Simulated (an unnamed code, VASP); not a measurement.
**Two plane-wave programs on TiO2**

```
Ti O
1.0
     2.70603   -2.70666    0.00000
     2.70603    2.70666    0.00000
    -2.63353    0.00000    4.79664
Ti O
2 4
Direct
  0.13411 0.86589 0.25000
  0.86589 0.13411 0.75000
  0.33122 0.08876 0.66715
  0.66878 0.91124 0.33285
  0.91124 0.66878 0.83285
  0.08876 0.33122 0.16715
```

Alike in both runs: task single point; functional r2SCAN; k mesh 8 × 8 × 6; occupations gaussian, width 0.02 eV; no spin polarisation.

```csv
,VASP,unnamed code
version,VASP 6.6.1,unnamed code
potentials or method,"VASP PAW PBE potentials, release 64 (Ti_sv, O)","scalar-relativistic, plane waves, PAW"
plane-wave cutoff (eV),520,500
valence electrons in the cell,48,48
```

```csv
,VASP,unnamed code,unnamed code less VASP
gap on the k mesh at the Fermi level (eV),2.46,2.44,-0.021
least direct gap on the mesh (eV),2.82,2.79,-0.029
pressure (GPa),-5.2,-6.4,-1.12
"traceless stress, the component that is largest in VASP (GPa)",-0.23,-0.32,-0.092
rms of the force components (eV/Å),0.099,0.110,+0.0109
```

VASP's potentials were made for PBE, not for r2SCAN. Atom by atom the forces differ by 0.021 eV/Å (rms over components). With one functional, cell and mesh, what is left measures potentials, basis and numerics.

Time and hardware:

- unnamed code: 38 s of wall time on 1 thread of an Arm Neoverse V2, started by `dft run input.yaml --threads 1 --pin off --max-ram 2560MiB --backend cpu --events-out ev --progress --plain --runs-dir out`.

Each run was timed once on a shared host, so it is rough. A run may also have computed things that aren't shown. The unnamed code was a development build.
